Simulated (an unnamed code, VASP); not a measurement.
## Two plane-wave programs on Bi2Se3

```
CELL_PARAMETERS angstrom
-2.53774 2.53774 6.28031
2.53774 -2.53774 6.28031
2.53774 2.53774 -6.28031
ATOMIC_POSITIONS crystal
Bi 0.41237 0.91237 0.50000
Bi 0.91237 0.41237 0.50000
Se 0.62645 0.12645 0.50000
Se 0.12645 0.62645 0.50000
Se 0.16347 0.16347 0.00000
```

Alike in both runs: task relaxation of cell and atoms; functional PBE; k mesh 10 × 10 × 10; occupations gaussian, width 0.1 eV; no spin polarisation.

|  | VASP | unnamed code |
| --- | --- | --- |
| version | VASP 6.6.1 | unnamed code |
| potentials or method | VASP PAW PBE potentials, release 64 (Bi_d, Se) | scalar-relativistic, plane waves, PAW |
| plane-wave cutoff (eV) | 500 | 420 |
| valence electrons in the cell | 48 | 78 |

```tsv
	VASP	unnamed code	unnamed code less VASP
gap on the k mesh at the Fermi level, each at its own relaxed structure (eV)	none	none	-
relaxed volume (Å³/atom)	32.38	32.36	-0.029
relaxed length of the cell vector where the two differ most in proportion (Å)	7.232	7.227	-0.0059
```

A gap of «none» marks a metal or a gap that the smearing closes. VASP's potentials hold 48 valence electrons a cell and the unnamed code's 78, so a difference there can come from the potentials and not from the codes.

Spin-orbit coupling is off throughout.

Wall times: PBE cell relaxation in the unnamed code, 3.5 min on one thread of Intel Xeon Platinum 8488C (Sapphire Rapids). The times give a sense of scale, and aren't a controlled comparison. The hosts were shared, and the unnamed code was a development build.
